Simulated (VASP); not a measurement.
Input of a VASP 6.6.1 run:

POSCAR

```
Si
1.0
    0.0000000000      2.7350000000      2.7350000000
    2.7350000000      0.0000000000      2.7350000000
    2.7350000000      2.7350000000      0.0000000000
Si
2
Direct
    0.0000000000      0.0000000000      0.0000000000
    0.2500000000      0.2500000000      0.2500000000
```

INCAR.step1

```
ALGO = Normal ; EDIFF = 1E-5
ENCUT = 400 ; GGA = PE
GGA_COMPAT = F ; ISIF = 2
ISMEAR = -1 ; LASPH = T
LCHARG = F ; LREAL = F
LWAVE = T ; NBANDS = 11
NELM = 120 ; PREC = Accurate
SIGMA = 0.02
```

Contents of INCAR.step2:

```
ALGO = Normal ; EDIFF = 1E-6
ENCUT = 400 ; GGA = PE
GGA_COMPAT = F ; HFSCREEN = 0.2079
ISIF = 2 ; ISMEAR = -1
ISTART = 1 ; LASPH = T
LCHARG = F ; LHFCALC = T
LREAL = F ; LWAVE = F
NBANDS = 11 ; NELM = 120
PREC = Accurate ; PRECFOCK = Normal
SIGMA = 0.02
```

The input KPOINTS:

```
k-points
0
Gamma
  6 6 6
```

Potentials or basis: VASP PAW PBE potentials, release 64 (Si).

Command:

```sh
$ cat potpaw_PBE.64/Si/POTCAR > POTCAR
$ cp INCAR.step1 INCAR
$ mpirun -np 1 vasp_std > vasp.out
$ cp INCAR.step2 INCAR
$ mpirun -np 1 vasp_std > vasp.out
```

Question: What does it give for the band gap on the k mesh?

Answer: 1.33 eV (least direct gap 3.31 eV).

Question: Predict the pressure.

Answer: -1.9 GPa.

Caveat: the PAW data sets were made with another functional, which shifts forces and pressure a little. A k mesh can miss the band edges.

Run time: the HSE06 single point behind this (2 atoms in its input) needed 6.9 min (wall time) on one MPI rank of Intel Xeon 8481C. The host was shared with other jobs.
